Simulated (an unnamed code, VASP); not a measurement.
Two plane-wave programs on CO2

INCAR

```
  PREC = Accurate
  ENCUT = 1340
  EDIFF = 1E-6
  ISMEAR = 0
  SIGMA = 0.05
  LREAL = False
  LASPH = True
  NELM = 120
  ALGO = Normal
  ISIF = 2
  LWAVE = False
  LCHARG = True
  GGA = PE
  LELF = True
  LVHAR = True
  NBANDS = 44
  GGA_COMPAT = False
```

KPOINTS

```
regular mesh
0
Gamma
  4 4 4
```

The input POSCAR:

```
CO2
1.0
    6.2456908964      0.0000000000      0.0000000000
    0.0000000000      6.2456908964      0.0000000000
    0.0000000000      0.0000000000      6.2456908964
C O
4 8
Direct
    0.0000000000      0.0000000000      0.0000000000
    0.5000000000      0.0000000000      0.5000000000
    0.5000000000      0.5000000000      0.0000000000
    0.0000000000      0.5000000000      0.5000000000
    0.1114834447      0.1114834447      0.1114834447
    0.3885165553      0.8885165553      0.6114834447
    0.6114834447      0.3885165553      0.8885165553
    0.8885165553      0.6114834447      0.3885165553
    0.8885165553      0.8885165553      0.8885165553
    0.6114834447      0.1114834447      0.3885165553
    0.3885165553      0.6114834447      0.1114834447
    0.1114834447      0.3885165553      0.6114834447
```

Input for the unnamed code:

```yaml
crystal:
  lattice:
    - [6.2456908964, 0.0, 0.0]
    - [0.0, 6.2456908964, 0.0]
    - [0.0, 0.0, 6.2456908964]
  atoms:
    - { symbol: C, position: [0.0, 0.0, 0.0] }
    - { symbol: C, position: [0.5, 0.0, 0.5] }
    - { symbol: C, position: [0.5, 0.5, 0.0] }
    - { symbol: C, position: [0.0, 0.5, 0.5] }
    - { symbol: O, position: [0.1114834447, 0.1114834447, 0.1114834447] }
    - { symbol: O, position: [0.3885165553, 0.8885165553, 0.6114834447] }
    - { symbol: O, position: [0.6114834447, 0.3885165553, 0.8885165553] }
    - { symbol: O, position: [0.8885165553, 0.6114834447, 0.3885165553] }
    - { symbol: O, position: [0.8885165553, 0.8885165553, 0.8885165553] }
    - { symbol: O, position: [0.6114834447, 0.1114834447, 0.3885165553] }
    - { symbol: O, position: [0.3885165553, 0.6114834447, 0.1114834447] }
    - { symbol: O, position: [0.1114834447, 0.3885165553, 0.6114834447] }
basis:
  ecutwfc: 520.0
kpoints:
  mp_grid: { grid: [4, 4, 4] }
hamiltonian:
  xc: pbe
scf:
  occupations: { method: gaussian, width: 0.05 }
output:
  forces: true
  stress: true
  eigenvalues: true
```

Alike in both runs: task single point; functional PBE; k mesh 4 × 4 × 4; occupations gaussian, width 0.05 eV; no spin polarisation.

```csv
,VASP,unnamed code
version,VASP 6.6.1,unnamed code
potentials or method,"VASP PAW PBE potentials, release 64 (C_h, O_h)","scalar-relativistic, plane waves, PAW"
plane-wave cutoff (eV),1340,520
valence electrons in the cell,64,64
```

The unnamed code gave:

| Property | Result |
| --- | --- |
| gap on the k mesh at the Fermi level (eV) | 6.35 |
| least direct gap on the mesh (eV) | 6.35 |
| pressure (GPa) | -7.0 |
| rms of the force components (eV/Å) | 1.532 |

What did VASP give for the same quantities?

gap on the k mesh at the Fermi level (eV): 6.35; least direct gap on the mesh (eV): 6.35; pressure (GPa): -7.2; rms of the force components (eV/Å): 1.539.

Atom by atom the forces differ by 0.007 eV/Å (rms over components).

How long it took:

- unnamed code: 3 s of wall time on 2 threads of an Intel Xeon 6975P-C (Granite Rapids), started by `dft run input.yaml --threads 2 --pin off --max-ram 4096MiB --backend cpu --events-out ev --progress --plain --runs-dir out`.

Each run was timed once on a host shared with other jobs, which can slow it. A time includes anything else that the run computed. The unnamed code was a development build.
